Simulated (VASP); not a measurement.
Wanted: the native input for a VASP 6.6.1 run.

```
Task                   : single point
Functional             : PBEsol
Potentials or basis    : VASP PAW PBE potentials, release 64 (Se, W_sv, S, Mo_sv)
Cutoff                 : 400 eV
k mesh                 : 12 × 12 × 1
Occupations            : gaussian, width 0.04 eV
Spin                   : no spin polarisation
Dipole correction      : yes
Further INCAR settings : ALGO = Normal; EDIFF = 1e-06; NBANDS = 35; NELMDL = -8
```

The structure of MoWSe3S (an interface model) lies in POSCAR:

```
MoWSe3S
1.0
    3.2365696308      0.0000000000      0.0000000000
   -1.6182848154      2.8029515214      0.0000000000
    0.0000000000      0.0000000000     25.1600000000
Se W S Mo
3 1 1 1
Direct
    0.6666666667      0.3333333333      0.3061589225
    0.6666666667      0.3333333333      0.4402168074
    0.3333333333      0.6666666667      0.6937901240
    0.3333333333      0.6666666667      0.3731475647
    0.3333333333      0.6666666667      0.5666139869
    0.6666666667      0.3333333333      0.6268293513
```

The input as run:

INCAR

```
  PREC = Accurate
  ENCUT = 400
  EDIFF = 1E-6
  ISMEAR = 0
  SIGMA = 0.04
  LREAL = F
  LASPH = T
  NELM = 120
  ALGO = Normal
  ISIF = 2
  LWAVE = F
  LCHARG = F
  LDIPOL = T
  IDIPOL = 3
  DIPOL = 0.5 0.5 0.501
  GGA = PS
  NBANDS = 35
  GGA_COMPAT = F
  NELMDL = -8
```

KPOINTS

```
Automatic mesh
0
Gamma
  12 12 1
```

Potentials or basis: VASP PAW PBE potentials, release 64 (Se, W_sv, S, Mo_sv).

Launch:

```console
$ cat potpaw_PBE.64/Se/POTCAR potpaw_PBE.64/W_sv/POTCAR potpaw_PBE.64/S/POTCAR potpaw_PBE.64/Mo_sv/POTCAR > POTCAR
$ mpirun -np 1 vasp_std > vasp.out
```

It gave:

```yaml
Largest_force: 0.066 eV/Å
Band_gap_on_the_k_mesh: 0.75 eV
```

Caveat: the PAW data sets were made with another functional, which shifts forces and pressure a little; spin-orbit coupling is left out, which moves the levels of the heavy elements.

Wall time 3.1 min on 1 thread of Intel Xeon 8481C, on a shared host, peak memory 0.37 GiB.
